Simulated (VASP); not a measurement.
# CaB6 (P6/mmm) in VASP: notebook

CaB6 is run at these levels: PBE; tasks: single point.

Program: VASP 6.6.1. These are calculated values, not measurements. Logs are shortened: lines on timing, memory, paths and dates and some standing lists are left out, and cuts for length are marked.

## Step 1: The cell of the first run

Symmetry: P6/mmm, No. 191, hexagonal system. The conventional cell has a = 5.044 Å, b = 5.044 Å, c = 4.559 Å, α = 90.00°, β = 90.00°, γ = 120.00°. Ca (site symmetry 6/mmm) has 12 B at 2.84 Å within 3.7 Å. B (site symmetry m2m) has 3 B at 1.67 to 1.69 Å within 2.2 Å.

The cell was generated, and may not be a known phase.

## Step 2: Single point, PBE

INCAR reads:

```
ALGO = Normal
EDIFF = 1E-6
ENCUT = 500
GGA = PE
GGA_COMPAT = F
ISIF = 2
ISMEAR = 0
LASPH = T
LCHARG = F
LREAL = F
LWAVE = F
NBANDS = 23
NELM = 120
PREC = Accurate
SIGMA = 0.2
```

KPOINTS reads:

```
k-points
0
Gamma
  4 4 4
```

POSCAR reads:

```
CaB6
1.0
    5.0442028061     -0.0000000030      0.0000000000
   -2.5221014004      4.3684077734      0.0000000000
    0.0000000000      0.0000000000      4.5589335242
Ca B
1 6
Direct
    0.0000000000      0.0000000000      0.5000000000
    0.3347012687      0.0000000000      0.0000000000
    0.0000000000      0.3347012687      0.0000000000
    0.6652987313      0.6652987313      0.0000000000
    0.6652987313      0.0000000000      0.0000000000
    0.0000000000      0.6652987313      0.0000000000
    0.3347012687      0.3347012687      0.0000000000
```

Potentials or basis: VASP PAW PBE potentials, release 64 (Ca_sv, B).

On the command line:

```console
$ cat potpaw_PBE.64/Ca_sv/POTCAR potpaw_PBE.64/B/POTCAR > POTCAR
$ mpirun -np 1 vasp_std > vasp.out
```

OUTCAR:

```text
EDIFF = 1E-6
   ENCUT = 500
   GGA = PE
   ISIF = 2
   ISMEAR = 0
   LASPH = T
   LREAL = F
   NELM = 120
   PREC = Accurate

 ion  position               nearest neighbor table
   1  0.000  0.000  0.500-
   2  0.335  0.000  0.000-   5 1.67   7 1.69   6 1.69
   3  0.000  0.335  0.000-   6 1.67   7 1.69   5 1.69
   4  0.665  0.665  0.000-   7 1.67   5 1.69   6 1.69
   5  0.665  0.000  0.000-   2 1.67   4 1.69   3 1.69
   6  0.000  0.665  0.000-   3 1.67   4 1.69   2 1.69
   7  0.335  0.335  0.000-   4 1.67   2 1.69   3 1.69

  LATTYP: Found a hexagonal cell.
 ALAT       =     5.0442028061
 C/A-ratio  =     0.9037966354

  Lattice vectors:

 A1 = (   5.0442028061,  -0.0000000030,   0.0000000000)
 A2 = (  -2.5221014004,   4.3684077734,   0.0000000000)
 A3 = (   0.0000000000,   0.0000000000,   4.5589335242)

Analysis of symmetry for initial positions (statically):
=====================================================================
 Subroutine PRICEL returns:
 Original cell was already a primitive cell.

 Routine SETGRP: Setting up the symmetry group for a
 hexagonal supercell.

 Subroutine GETGRP returns: Found 24 space group operations
 (whereof 24 operations were pure point group operations)
 out of a pool of 24 trial point group operations.

The static configuration has the point symmetry D_6h.

Analysis of symmetry for dynamics (positions and initial velocities):
=====================================================================
 Subroutine PRICEL returns:
 Original cell was already a primitive cell.

 Routine SETGRP: Setting up the symmetry group for a
 hexagonal supercell.

 Subroutine GETGRP returns: Found 24 space group operations
 (whereof 24 operations were pure point group operations)
 out of a pool of 24 trial point group operations.

The dynamic configuration has the point symmetry D_6h.

 Subroutine INISYM returns: Found 24 space group operations
 (whereof 24 operations are pure point group operations),
 and found     1 'primitive' translations

----------------------------------------------------------------------------------------

                                     Primitive cell

  volume of cell :     100.4567

  direct lattice vectors                    reciprocal lattice vectors
     5.044202806 -0.000000003  0.000000000     0.198247382  0.114458179  0.000000000
    -2.522101400  4.368407773  0.000000000     0.000000000  0.228916359  0.000000000
     0.000000000  0.000000000  4.558933524     0.000000000  0.000000000  0.219349546

  length of vectors
     5.044202806  5.044202806  4.558933524     0.228916359  0.228916359  0.219349546

  position of ions in fractional coordinates (direct lattice)
     0.000000000  0.000000000  0.500000000
     0.334701269  0.000000000  0.000000000
     1.000000000  0.334701269  0.000000000
     0.665298731  0.665298731  0.000000000
     0.665298731  0.000000000  0.000000000
     1.000000000  0.665298731  0.000000000
     0.334701269  0.334701269  0.000000000

  ion indices of the primitive-cell ions
   primitive index   ion index
                 1           1
                 2           2
                 3           3
                 4           4
                 5           5
                 6           6
                 7           7

----------------------------------------------------------------------------------------

 KPOINTS: k-points

Automatic generation of k-mesh.
 Grid dimensions read from file:
 generate k-points for:    4    4    4

 Generating k-lattice:

  Cartesian coordinates                     Fractional coordinates (reciprocal lattice)
     0.049561845  0.028614545  0.000000000     0.250000000 -0.000000000  0.000000000
     0.000000000  0.057229090  0.000000000     0.000000000  0.250000000  0.000000000
     0.000000000  0.000000000  0.054837387     0.000000000  0.000000000  0.250000000

  Length of vectors
     0.057229090  0.057229090  0.054837387

  Shift w.r.t. Gamma in fractional coordinates (k-lattice)
     0.000000000  0.000000000  0.000000000

 Subroutine IBZKPT returns following result:
 ===========================================

 Found     12 irreducible k-points:

 Following reciprocal coordinates:
            Coordinates               Weight
  0.000000  0.000000  0.000000      1.000000
  0.250000  0.000000  0.000000      6.000000
  0.500000  0.000000  0.000000      3.000000
  0.250000  0.250000  0.000000      6.000000
  0.000000  0.000000  0.250000      2.000000
  0.250000  0.000000  0.250000     12.000000
  0.500000  0.000000  0.250000      6.000000
  0.250000  0.250000  0.250000     12.000000
  0.000000  0.000000  0.500000      1.000000
  0.250000  0.000000  0.500000      6.000000
  0.500000  0.000000  0.500000      3.000000
  0.250000  0.250000  0.500000      6.000000
   k-points           NKPTS =     12   k-points in BZ     NKDIM =     12   number of bands    NBANDS=     23
   number of dos      NEDOS =    301   number of ions     NIONS =      7
   total plane-waves  NPLWV =  57600
   dimension x,y,z NGX =    40 NGY =   40 NGZ =   36
   dimension x,y,z NGXF=    80 NGYF=   80 NGZF=   72
   ions per type =               1   6
   NGX,Y,Z   is equivalent  to a cutoff of  13.18, 13.18, 13.13 a.u.
   NGXF,Y,Z  is equivalent  to a cutoff of  26.37, 26.37, 26.26 a.u.
 SYSTEM =  unknown system
   PREC   = accura    normal or accurate (medium, high low for compatibility)
   ISTART =      0    job   : 0-new  1-cont  2-samecut
   ICHARG =      2    charge: 1-file 2-atom 10-const
   ISPIN  =      1    spin polarized calculation?
   LNONCOLLINEAR =      F non collinear calculations
   LSORBIT =      F    spin-orbit coupling
   LASPH  =      T    aspherical Exc in radial PAW
   ENCUT  =  500.0 eV  36.75 Ry    6.06 a.u.   9.20  9.20  8.31*2*pi/ulx,y,z
   NELM   =    120;   NELMIN=  2; NELMDL= -5     # of ELM steps
   EDIFF  = 0.1E-05   stopping-criterion for ELM
   LREAL  =      F    real-space projection
   EDIFFG = 0.1E-04   stopping-criterion for IOM
   NSW    =      0    number of steps for IOM
   IBRION =     -1    ionic relax: 0-MD 1-quasi-New 2-CG
   NFREE  =      0    steps in history (QN), initial steepest desc. (CG)
   ISIF   =      2    stress and relaxation
   ISYM   =      2    0-nonsym 1-usesym 2-fastsym
   POTIM  = 0.5000    time-step for ionic-motion
   TEBEG  =    0.0;   TEEND  =   0.0 temperature during run
   PSTRESS=    0.0 pullay stress
   NELECT =      28.0000    total number of electrons
   NUPDOWN=      -1.0000    fix difference up-down
   EMIN   =  10.00;   EMAX   =-10.00  energy-range for DOS
   EFERMI =   0.00;   METHOD = LEGACY
   ISMEAR =     0;   SIGMA  =   0.20  broadening in eV -4-tet -1-fermi 0-gaus
   EFERMI_NEDOS =   21; number of points for ismear=-14 and -15
   IALGO  =     38    algorithm
   IMIX   =      4    mixing-type and parameters
     AMIX     =   0.40;   BMIX     =  1.00
     AMIX_MAG =   1.60;   BMIX_MAG =  1.00
  volume/ion in A,a.u.               =      14.35        96.85
  Fermi-wavevector in a.u.,A,eV,Ry     =   1.069386  2.020847 15.559440  1.143587
  Thomas-Fermi vector in A             =   2.205064
   LORBIT       =      0    0 simple, 1 ext, 2 COOP (PROOUT), +10 PAW based schemes
   GGA     = PE    functional components
   LHFCALC =     F    Hartree Fock is set to
   AEXX    =    0.0000 exact exchange contribution
   IVDW    =     0    specifies the selected vdW correction
   LEPSILON=     F    determine dielectric tensor
   LRPA    =     F    only Hartree local field effects (RPA)
 non-spin polarized calculation
 Gauss-broadening in eV      SIGMA  =   0.20
  energy-cutoff  :      500.00
  volume of cell :      100.46
 maximum number of plane-waves:      2564
 NGX is ok and might be reduce to    40

 number of electron      27.9999999 magnetization

 Free energy of the ion-electron system (eV)
  ---------------------------------------------------
  ext. energy  EPLUGINS =         0.00000000
  ---------------------------------------------------
  free energy    TOTEN  =       -38.81544254 eV

  energy without entropy =      -38.75503973  energy(sigma->0) =      -38.78524113

 E-fermi :   1.7106     XC(G=0):  -8.9207

 val. band max:        1.6449416841   @ k =   0.2500   0.0000   0.2500
 cond. band min:       1.7539190005   @ k =   0.5000   0.0000   0.0000
 fundamental gap:      0.1089773164
 Fermi energy:         1.7106057393

 k-point     1 :       0.0000    0.0000    0.0000
  band No.  band energies     occupation
      1     -38.8416      2.00000
      2     -19.9127      2.00000
      3     -19.9127      2.00000
      4     -19.7777      2.00000
      5      -9.0984      2.00000
      6      -3.8833      2.00000
[... 15 lines left out ...]
     22       8.3889      0.00000
     23       9.5675      0.00000

 k-point     2 :       0.2500    0.0000    0.0000
  band No.  band energies     occupation
      1     -38.8415      2.00000
      2     -19.9161      2.00000
      3     -19.9136      2.00000
      4     -19.7770      2.00000
      5      -8.7284      2.00000
      6      -5.8333      2.00000
[... 15 lines left out ...]
     22       7.8536      0.00000
     23       8.5821      0.00000

 k-point     3 :       0.5000    0.0000    0.0000
  band No.  band energies     occupation
      1     -38.8414      2.00000
      2     -19.9194      2.00000
      3     -19.9145      2.00000
      4     -19.7763      2.00000
      5      -7.8053      2.00000
      6      -7.4189      2.00000
[... 15 lines left out ...]
     22       7.6568      0.00000
     23       7.7615      0.00000

 k-point     4 :       0.2500    0.2500    0.0000
  band No.  band energies     occupation
      1     -38.8414      2.00000
      2     -19.9182      2.00000
      3     -19.9157      2.00000
      4     -19.7763      2.00000
      5      -8.0115      2.00000
      6      -6.6300      2.00000
[... 15 lines left out ...]
     22       7.3378      0.00000
     23       7.7232      0.00000

 k-point     5 :       0.0000    0.0000    0.2500
  band No.  band energies     occupation
      1     -38.8411      2.00000
      2     -19.9108      2.00000
      3     -19.9108      2.00000
      4     -19.7987      2.00000
      5      -8.9452      2.00000
      6      -3.9805      2.00000
[... 15 lines left out ...]
     22       8.0858      0.00000
     23       8.0858      0.00000

 k-point     6 :       0.2500    0.0000    0.2500
  band No.  band energies     occupation
      1     -38.8410      2.00000
      2     -19.9140      2.00000
      3     -19.9116      2.00000
      4     -19.7977      2.00000
      5      -8.5885      2.00000
      6      -5.8029      2.00000
[... 15 lines left out ...]
     22       7.6142      0.00000
     23       8.3491      0.00000

 k-point     7 :       0.5000    0.0000    0.2500
  band No.  band energies     occupation
      1     -38.8409      2.00000
      2     -19.9172      2.00000
      3     -19.9125      2.00000
      4     -19.7968      2.00000
      5      -7.6293      2.00000
      6      -7.4141      2.00000
[... 15 lines left out ...]
     22       7.1991      0.00000
     23       8.7329      0.00000

 k-point     8 :       0.2500    0.2500    0.2500
  band No.  band energies     occupation
      1     -38.8409      2.00000
      2     -19.9160      2.00000
      3     -19.9136      2.00000
      4     -19.7968      2.00000
      5      -7.8854      2.00000
      6      -6.5595      2.00000
[... 15 lines left out ...]
     22       7.7986      0.00000
     23       8.2841      0.00000

 k-point     9 :       0.0000    0.0000    0.5000
  band No.  band energies     occupation
      1     -38.8407      2.00000
      2     -19.9089      2.00000
      3     -19.9089      2.00000
      4     -19.8195      2.00000
      5      -8.7807      2.00000
      6      -4.0726      2.00000
[... 15 lines left out ...]
     22       7.8081      0.00000
     23       7.8081      0.00000

 k-point    10 :       0.2500    0.0000    0.5000
  band No.  band energies     occupation
      1     -38.8406      2.00000
      2     -19.9119      2.00000
      3     -19.9097      2.00000
      4     -19.8183      2.00000
      5      -8.4417      2.00000
      6      -5.7669      2.00000
[... 15 lines left out ...]
     22       7.9951      0.00000
     23       8.1702      0.00000

 k-point    11 :       0.5000    0.0000    0.5000
  band No.  band energies     occupation
      1     -38.8405      2.00000
      2     -19.9149      2.00000
      3     -19.9105      2.00000
      4     -19.8170      2.00000
      5      -7.4407      2.00000
      6      -7.4096      2.00000
[... 15 lines left out ...]
     22       8.0839      0.00000
     23       8.8920      0.00000

 k-point    12 :       0.2500    0.2500    0.5000
  band No.  band energies     occupation
      1     -38.8405      2.00000
      2     -19.9138      2.00000
      3     -19.9116      2.00000
      4     -19.8170      2.00000
      5      -7.7635      2.00000
      6      -6.4690      2.00000
[... 15 lines left out ...]
     22       7.9547      0.00000
     23       8.8313      0.00000

------------------------ aborting loop because EDIFF is reached ----------------------------------------

  FORCE on cell =-STRESS in cart. coord.  units (eV):
  Direction    XX          YY          ZZ          XY          YZ          ZX
  --------------------------------------------------------------------------------------
  -------------------------------------------------------------------------------------
  Total        0.2475337      0.2475337      0.4414639      0.0000000     -0.0000000      0.0000000
  in kB        3.9478983      3.9478983      7.0408774      0.0000000     -0.0000000      0.0000000
  external PRESSURE =       4.9788914 kB  Pullay stress =       0.0000000 kB

 VOLUME and BASIS-vectors are now :
 -----------------------------------------------------------------------------
  energy-cutoff  :      500.00
  volume of cell :      100.46
      direct lattice vectors                 reciprocal lattice vectors
     5.044202806 -0.000000003  0.000000000     0.198247382  0.114458179  0.000000000
    -2.522101400  4.368407773  0.000000000     0.000000000  0.228916359  0.000000000
     0.000000000  0.000000000  4.558933524     0.000000000  0.000000000  0.219349546

 POSITION                                       TOTAL-FORCE (eV/Angst)
 -----------------------------------------------------------------------------------
      0.00000      0.00000      2.27947         0.000000      0.000000      0.000000
      1.68830     -0.00000      0.00000         0.001887     -0.000000      0.000000
     -0.84415      1.46211      0.00000        -0.000944      0.001634      0.000000
      1.67795      2.90630      0.00000        -0.000944     -0.001634      0.000000
      3.35590     -0.00000      0.00000        -0.001887      0.000000      0.000000
     -1.67795      2.90630      0.00000         0.000944     -0.001634      0.000000
      0.84415      1.46211      0.00000         0.000944      0.001634      0.000000
 -----------------------------------------------------------------------------------
    total drift:                               -0.000000     -0.000000     -0.000000

  FREE ENERGIE OF THE ION-ELECTRON SYSTEM (eV)
  ---------------------------------------------------
  free  energy   TOTEN  =       -38.8154425396 eV

  energy  without entropy=      -38.7550397255  energy(sigma->0) =      -38.78524113
```

Run time: 32 s. Hardware: 1 thread of Intel Xeon 8259CL, shared host; peak memory 0.23 GiB.

What came out:

```
Free energy            : -38.8154 eV
Pressure               : 0.5 GPa
Band gap on the k mesh : zero (bands 14 and 15 overlap by 2.33 eV)
```

(Continued in part 2 of 2.)

The gap in the log of VASP goes by the Fermi energy; the results here count the filled bands.